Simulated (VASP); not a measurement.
# Be (P1) in VASP: relaxation of cell and atoms with PBE

Aim: the relaxation of cell and atoms of Be with PBE.

Program: VASP 6.6.1. These are calculated values, not measurements. Logs are shortened: lines on timing, memory, paths and dates and some standing lists are left out, and cuts for length are marked.

## Step 1: The cell of the first run

The typed cell holds 8 atoms: a = 3.607 Å, b = 4.484 Å, c = 4.820 Å, α = 120.56°, β = 88.19°, γ = 89.84°.

## Step 2: Relaxation of cell and atoms, PBE

Contents of INCAR:

```
PREC     = Accurate       # precision mode
ENCUT    = 600            # plane-wave cutoff, eV
EDIFF    = 1E-7           # SCF threshold, eV
ISMEAR   = 0              # smearing method
SIGMA    = 0.1            # smearing width, eV
LREAL    = False          # projectors in reciprocal space
LASPH    = True           # aspherical terms in the spheres
NELM     = 80             # most SCF steps
ALGO     = Fast           # electronic algorithm
ISIF     = 3              # what is computed and relaxed
LWAVE    = False          # write WAVECAR
LCHARG   = False          # write CHGCAR
GGA      = PE             # functional
IBRION   = 2              # ionic algorithm
NSW      = 100            # ionic steps
EDIFFG   = -0.015         # ionic threshold
```

Contents of KPOINTS:

```
regular mesh
0
Gamma
  6 6 6
```

Contents of POSCAR:

```
Be
1.0
    0.0058383547      0.0704451564      3.6064413513
    4.4824798604     -0.1166778040      0.0074275061
   -2.3422858727      4.2122277889      0.0738992180
Be
8
Direct
    0.2330827583      0.1772795649      0.3340498387
    0.2263769493      0.1884942424      0.8564155613
    0.2212500822      0.6821890344      0.3555528419
    0.2516874058      0.6302709548      0.7905767670
    0.7780392001      0.3475657351      0.1935953732
    0.7426426676      0.3572986630      0.6847700345
    0.7800419523      0.8226748447      0.1504280610
    0.7668789843      0.7942269609      0.6346115225
```

Potentials or basis: VASP PAW PBE potentials, release 64 (Be).

On the command line:

```console
cat potpaw_PBE.64/Be/POTCAR > POTCAR
mpirun -np 1 vasp_std > vasp.out
```

OUTCAR:

```text
PREC = Accurate
   ENCUT = 600
   EDIFF = 1E-7
   ISMEAR = 0
   LREAL = False
   LASPH = True
   NELM = 80
   ISIF = 3
   GGA = PE
   IBRION = 2
   NSW = 100
   EDIFFG = -0.015

 ion  position               nearest neighbor table
   1  0.233  0.177  0.334-   5 2.08   4 2.11   7 2.16   3 2.21   6 2.25   3 2.27   5 2.31   2 2.33
                             7 2.38
   2  0.226  0.188  0.856-   5 2.10   4 2.16   6 2.24   8 2.29   3 2.30   6 2.30   3 2.33   1 2.33
                             4 2.36
   3  0.221  0.682  0.356-   8 1.98   5 2.08   7 2.15   1 2.21   4 2.23   1 2.27   2 2.30   2 2.33
                             8 2.33   5 2.36
   4  0.252  0.630  0.791-   6 2.05   1 2.11   6 2.14   2 2.16   8 2.19   7 2.22   3 2.23   8 2.25
                             2 2.36
   5  0.778  0.348  0.194-   8 2.05   3 2.08   1 2.08   2 2.10   7 2.24   7 2.25   1 2.31   6 2.35
                             3 2.36
   6  0.743  0.357  0.685-   4 2.05   8 2.09   4 2.14   7 2.16   2 2.24   1 2.25   2 2.30   5 2.35

   7  0.780  0.823  0.150-   3 2.15   1 2.16   6 2.16   4 2.22   5 2.24   5 2.25   1 2.38
   8  0.767  0.794  0.635-   3 1.98   5 2.05   6 2.09   4 2.19   4 2.25   2 2.29   3 2.33

  LATTYP: Found a triclinic cell.
 ALAT       =     9.6569996887
 B/A-ratio  =     1.1314489218
 C/A-ratio  =     0.8907180073
 COS(alpha) =     0.0017277545
 COS(beta)  =     0.5403378530
 COS(gamma) =     0.8391280079

  Lattice vectors:

 A1 = (  -8.9591213661,   0.3038007644,   3.5915863391)
 A2 = (  -6.8130890237,   4.4697959057,   7.2793544145)
 A3 = (  -6.6285122028,  -4.0493173373,  -3.6951955815)

Analysis of symmetry for initial positions (statically):
=====================================================================
 Subroutine PRICEL returns:
 Original cell was already a primitive cell.

 Routine SETGRP: Setting up the symmetry group for a
 triclinic supercell.

 Subroutine GETGRP returns: Found  1 space group operations
 (whereof  1 operations were pure point group operations)
 out of a pool of  2 trial point group operations.

The static configuration has the point symmetry C_1 .

Analysis of symmetry for dynamics (positions and initial velocities):
=====================================================================
 Subroutine PRICEL returns:
 Original cell was already a primitive cell.

 Routine SETGRP: Setting up the symmetry group for a
 triclinic supercell.

 Subroutine GETGRP returns: Found  1 space group operations
 (whereof  1 operations were pure point group operations)
 out of a pool of  2 trial point group operations.

The dynamic configuration has the point symmetry C_1 .

 Subroutine INISYM returns: Found  1 space group operations
 (whereof  1 operations are pure point group operations),
 and found     1 'primitive' translations

----------------------------------------------------------------------------------------

                                     Primitive cell

  volume of cell :      67.0836

  direct lattice vectors                    reciprocal lattice vectors
     0.005838355  0.070445156  3.606441351    -0.000594910 -0.005197231  0.277384129
     4.482479860 -0.116677804  0.007427506     0.226373369  0.125928613 -0.002826251
    -2.342285873  4.212227789  0.073899218     0.006280443  0.240979179 -0.004717249

  length of vectors
     3.607134018  4.484004302  4.820231027     0.277433452  0.259057726  0.241107157

  position of ions in fractional coordinates (direct lattice)
     0.233082758  0.177279565  0.334049839
     0.226376949  0.188494242  0.856415561
     0.221250082  0.682189034  0.355552842
     0.251687406  0.630270955  0.790576767
     0.778039200  0.347565735  0.193595373
     0.742642668  0.357298663  0.684770034
     0.780041952  0.822674845  0.150428061
     0.766878984  0.794226961  0.634611523

  ion indices of the primitive-cell ions
   primitive index   ion index
                 1           1
                 2           2
                 3           3
                 4           4
                 5           5
                 6           6
                 7           7
                 8           8

----------------------------------------------------------------------------------------
[... 53 lines left out ...]
   number of dos      NEDOS =    301   number of ions     NIONS =      8
   total plane-waves  NPLWV =  43200
   dimension x,y,z NGX =    30 NGY =   36 NGZ =   40
   dimension x,y,z NGXF=    60 NGYF=   72 NGZF=   80
   ions per type =               8
   NGX,Y,Z   is equivalent  to a cutoff of  13.83, 13.35, 13.80 a.u.
   NGXF,Y,Z  is equivalent  to a cutoff of  27.65, 26.69, 27.59 a.u.
 SYSTEM =  unknown system
   PREC   = accura    normal or accurate (medium, high low for compatibility)
   ISTART =      0    job   : 0-new  1-cont  2-samecut
   ICHARG =      2    charge: 1-file 2-atom 10-const
   ISPIN  =      1    spin polarized calculation?
   LNONCOLLINEAR =      F non collinear calculations
   LSORBIT =      F    spin-orbit coupling
   LASPH  =      T    aspherical Exc in radial PAW
   ENCUT  =  600.0 eV  44.10 Ry    6.64 a.u.   7.20  8.96  9.63*2*pi/ulx,y,z
   NELM   =     80;   NELMIN=  2; NELMDL= -5     # of ELM steps
   EDIFF  = 0.1E-06   stopping-criterion for ELM
   LREAL  =      F    real-space projection
   EDIFFG = -.1E-01   stopping-criterion for IOM
   NSW    =    100    number of steps for IOM
   IBRION =      2    ionic relax: 0-MD 1-quasi-New 2-CG
   NFREE  =      1    steps in history (QN), initial steepest desc. (CG)
   ISIF   =      3    stress and relaxation
   ISYM   =      2    0-nonsym 1-usesym 2-fastsym
   POTIM  = 0.5000    time-step for ionic-motion
   TEBEG  =    0.0;   TEEND  =   0.0 temperature during run
   PSTRESS=    0.0 pullay stress
   NELECT =      16.0000    total number of electrons
   NUPDOWN=      -1.0000    fix difference up-down
   EMIN   =  10.00;   EMAX   =-10.00  energy-range for DOS
   EFERMI =   0.00;   METHOD = LEGACY
   ISMEAR =     0;   SIGMA  =   0.10  broadening in eV -4-tet -1-fermi 0-gaus
   EFERMI_NEDOS =   21; number of points for ismear=-14 and -15
   IALGO  =     68    algorithm
   IMIX   =      4    mixing-type and parameters
     AMIX     =   0.40;   BMIX     =  1.00
     AMIX_MAG =   1.60;   BMIX_MAG =  1.00
  volume/ion in A,a.u.               =       8.39        56.59
  Fermi-wavevector in a.u.,A,eV,Ry     =   1.015257  1.918557 14.024160  1.030747
  Thomas-Fermi vector in A             =   2.148532
   LORBIT       =      0    0 simple, 1 ext, 2 COOP (PROOUT), +10 PAW based schemes
   GGA     = PE    functional components
   LHFCALC =     F    Hartree Fock is set to
   AEXX    =    0.0000 exact exchange contribution
   IVDW    =     0    specifies the selected vdW correction
   LEPSILON=     F    determine dielectric tensor
   LRPA    =     F    only Hartree local field effects (RPA)
 conjugate gradient relaxation of ions
 non-spin polarized calculation
 RMM-DIIS sequential band-by-band and
 Gauss-broadening in eV      SIGMA  =   0.10
  energy-cutoff  :      600.00
  volume of cell :       67.08
 maximum number of plane-waves:      2258
 NGX is ok and might be reduce to    30

--------------------------------------- Ionic step        1  -------------------------------------------

 number of electron      16.0000000 magnetization

 Free energy of the ion-electron system (eV)
  ---------------------------------------------------
  ext. energy  EPLUGINS =         0.00000000
  ---------------------------------------------------
  free energy    TOTEN  =       -29.05730146 eV

  energy without entropy =      -29.05383923  energy(sigma->0) =      -29.05557034

------------------------ aborting loop because EDIFF is reached ----------------------------------------

  FORCE on cell =-STRESS in cart. coord.  units (eV):
  Direction    XX          YY          ZZ          XY          YZ          ZX
  --------------------------------------------------------------------------------------
  -------------------------------------------------------------------------------------
  Total        2.1049246     -3.9554741     -0.5824905      2.6801624     -2.4545304     -0.2009432
  in kB       50.2725113    -94.4697121    -13.9117855     64.0110801    -58.6222483     -4.7991841
  external PRESSURE =     -19.3696621 kB  Pullay stress =       0.0000000 kB
[... 107 lines left out ...]
  FREE ENERGIE OF THE ION-ELECTRON SYSTEM (eV)
  ---------------------------------------------------
  free  energy   TOTEN  =       -30.0460834542 eV

  energy  without entropy=      -30.0421450543  energy(sigma->0) =      -30.04411425

[... ionic steps 4 to 8 ...]

--------------------------------------- Ionic step        9  -------------------------------------------

 number of electron      16.0000000 magnetization

------------------------ aborting loop because EDIFF is reached ----------------------------------------
[... 79 lines left out ...]
--------------------------------------- Ionic step       11  -------------------------------------------

 number of electron      16.0000000 magnetization

 Free energy of the ion-electron system (eV)
  ---------------------------------------------------
  ext. energy  EPLUGINS =         0.00000000
  ---------------------------------------------------
  free energy    TOTEN  =       -30.15088978 eV

  energy without entropy =      -30.14628267  energy(sigma->0) =      -30.14858623

 E-fermi :   7.4372     XC(G=0): -10.6028

 val. band max:        7.3803487539   @ k =   0.5000   0.3333   0.3333
 cond. band min:       7.4748201062   @ k =   0.0000   0.1667   0.3333
 fundamental gap:      0.0944713523
 Fermi energy:         7.4372126628

 k-point     1 :       0.0000    0.0000    0.0000
  band No.  band energies     occupation
      1      -4.3289      2.00000
      2       2.0113      2.00000
      3       2.0127      2.00000
      4       2.0132      2.00000
      5       2.5812      2.00000
      6       3.8785      2.00000
      7       3.8829      2.00000
      8       3.8875      2.00000
      9       8.1290      0.00000
     10      10.6484      0.00000
     11      10.6499      0.00000
     12      10.6518      0.00000
     13      13.5087      0.00000
[... 354 lines left out ...]
  band No.  band energies     occupation
      1      -1.9619      2.00000
      2      -1.9608      2.00000
      3       2.5131      2.00000
      4       2.5145      2.00000
      5       3.3159      2.00000
      6       3.3176      2.00000
      7       3.3184      2.00000
      8       3.3196      2.00000
      9       8.9645      0.00000
     10       8.9661      0.00000
     11       8.9674      0.00000
     12       8.9684      0.00000
     13       9.8920      0.00000

 [... further k-points ...]

------------------------ aborting loop because EDIFF is reached ----------------------------------------

  FORCE on cell =-STRESS in cart. coord.  units (eV):
  Direction    XX          YY          ZZ          XY          YZ          ZX
  --------------------------------------------------------------------------------------
  -------------------------------------------------------------------------------------
  Total       -0.0012231      0.0168009     -0.0068661     -0.0092564      0.0054965      0.0021393
  in kB       -0.0309545      0.4252086     -0.1737720     -0.2342679      0.1391098      0.0541426
  external PRESSURE =       0.0734940 kB  Pullay stress =       0.0000000 kB
[... 23 lines left out ...]
  FREE ENERGIE OF THE ION-ELECTRON SYSTEM (eV)
  ---------------------------------------------------
  free  energy   TOTEN  =       -30.1508897849 eV

  energy  without entropy=      -30.1462826655  energy(sigma->0) =      -30.14858623

 reached required accuracy - stopping structural energy minimisation
```

It took 15 min on 1 thread of Intel Xeon Platinum 8375C at 2.90GHz (Ice Lake), shared host; peak memory 0.25 GiB.

What came out:

```
Free energy                           : -30.1509 eV
Relaxed volume                        : 7.91 Å³/atom
Relaxed cell                          : a = 3.565 Å, b = 4.529 Å, c = 4.528 Å, α = 120.00°, β = 90.00°, γ = 90.00°
Space group after relaxing (to 0.1 Å) : P6_3/mmc (No. 194)
Energy gained by relaxing             : 136.7 meV/atom
Ionic steps                           : 11
Pressure after relaxing               : 0.0 GPa
Largest force after relaxing          : 0.009 eV/Å
Band gap on the k mesh                : zero (bands 8 and 9 overlap by 1.90 eV)
```

Forces on the atoms (eV/Å):
```
Be   0.000  0.005  0.000
Be   0.000 -0.003 -0.003
Be   0.000 -0.003 -0.001
Be   0.002  0.008 -0.004
Be  -0.001 -0.008  0.000
Be  -0.001  0.000  0.004
Be   0.001  0.003  0.003
Be   0.000 -0.002  0.000
```

The path:
```csv
step,energy change (eV),largest force (eV/Å),pressure (GPa),volume (Å³)
1,0.0000,2.1136,-1.94,67.08
2,-0.8253,0.8667,-3.81,66.05
3,-0.9888,0.5994,-3.34,65.34
4,-0.9899,0.5912,-3.24,65.28
5,-1.0633,0.2964,-0.13,63.43
6,-1.0699,0.2630,1.25,62.71
7,-1.0865,0.1387,0.36,63.13
8,-1.0905,0.0973,-0.29,63.46
9,-1.0933,0.0406,-0.07,63.35
10,-1.0934,0.0318,0.00,63.32
11,-1.0936,0.0092,0.01,63.31
```

Final structure:
```
Be
1.0
    -0.00022    0.00070    3.56471
     4.52896   -0.00025    0.00013
    -2.26347    3.92132   -0.00122
Be
8
Direct
  0.24996 0.16650 0.33313
  0.25008 0.16674 0.83345
  0.25002 0.66675 0.33342
  0.25009 0.66641 0.83302
  0.75001 0.33357 0.16698
  0.74988 0.33330 0.66665
  0.74992 0.83326 0.16654
  0.75005 0.83348 0.66681
```

Levels at points of the mesh, in eV from the Fermi level:
```csv
k point,band 4,band 5,band 6,band 7,band 8,band 9,band 10,band 11,band 12,band 13
"(0.00, 0.00, 0.00)",-5.42,-4.86,-3.56,-3.55,-3.55,0.69,3.21,3.21,3.21,6.07
"(0.50, 0.00, 0.00)",-4.04,-4.04,-4.04,-4.04,-4.04,1.15,1.15,1.15,1.15,1.15
"(0.00, 0.50, 0.00)",-6.35,-2.52,-2.52,0.38,0.38,0.89,0.89,1.47,1.47,2.02
"(0.50, 0.50, 0.00)",-7.79,-4.32,-4.32,-4.32,-4.32,3.14,3.15,3.15,3.15,7.10
"(0.00, 0.00, 0.50)",-6.35,-2.52,-2.51,0.38,0.38,0.89,0.89,1.47,1.47,2.02
"(0.50, 0.00, 0.50)",-7.79,-4.32,-4.32,-4.32,-4.32,3.15,3.15,3.15,3.15,7.11
"(0.00, 0.50, 0.50)",-6.35,-2.52,-2.51,0.38,0.38,0.89,0.89,1.47,1.47,2.02
"(0.50, 0.50, 0.50)",-7.79,-4.32,-4.32,-4.32,-4.32,3.14,3.14,3.15,3.15,7.10
```

The gap in the log of VASP goes by the Fermi energy; the results here count the filled bands.